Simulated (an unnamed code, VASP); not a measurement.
# Two plane-wave programs on B4CCl6O

```
B C Cl O
1.0
     5.40706    3.12176    2.47274
    -5.40706    3.12176    2.47274
     0.00000   -6.24353    2.47274
B C Cl O
4 1 6 1
Direct
  0.30287 0.30287 0.30287
  0.32054 0.32054 0.05998
  0.05998 0.32054 0.32054
  0.32054 0.05998 0.32054
  0.50507 0.50507 0.50507
  0.11409 0.11409 0.78632
  0.78632 0.11409 0.11409
  0.11409 0.78632 0.11409
  0.54675 0.54675 0.07386
  0.07386 0.54675 0.54675
  0.54675 0.07386 0.54675
  0.65725 0.65725 0.65725
```

Alike in both runs: task single point; functional PBE; k mesh 4 × 4 × 4; occupations fermi-dirac, width 0.02 eV; no spin polarisation.

|  | VASP | unnamed code |
| --- | --- | --- |
| version | VASP 6.6.1 | unnamed code |
| potentials or method | VASP PAW PBE potentials, release 64 (B_h, C_h, Cl, O_h) | plane waves, PAW |
| plane-wave cutoff (eV) | 1340 | 420 |
| valence electrons in the cell | 64 | 64 |

|  | VASP | unnamed code | unnamed code less VASP |
| --- | --- | --- | --- |
| gap on the k mesh at the Fermi level (eV) | 4.00 | 3.99 | -0.017 |
| pressure (GPa) | 1.8 | 2.0 | +0.20 |
| traceless stress, the component that is largest in VASP (GPa) | 0.34 | 0.51 | +0.164 |
| rms of the force components (eV/Å) | 0.263 | 0.242 | -0.0211 |

Atom by atom the forces differ by 0.044 eV/Å (rms over components). With one functional, cell and mesh, what is left measures potentials, basis and numerics.

Run times:

- unnamed code: 6.8 s of wall time on 1 NVIDIA H100 GPU, with 2 threads of an AMD EPYC 7R13 (Zen 3).

Each run was timed once on a host shared with other jobs, which can slow it. A time includes anything else that the run computed. The unnamed code was a development build. These times show the scale of the cost.
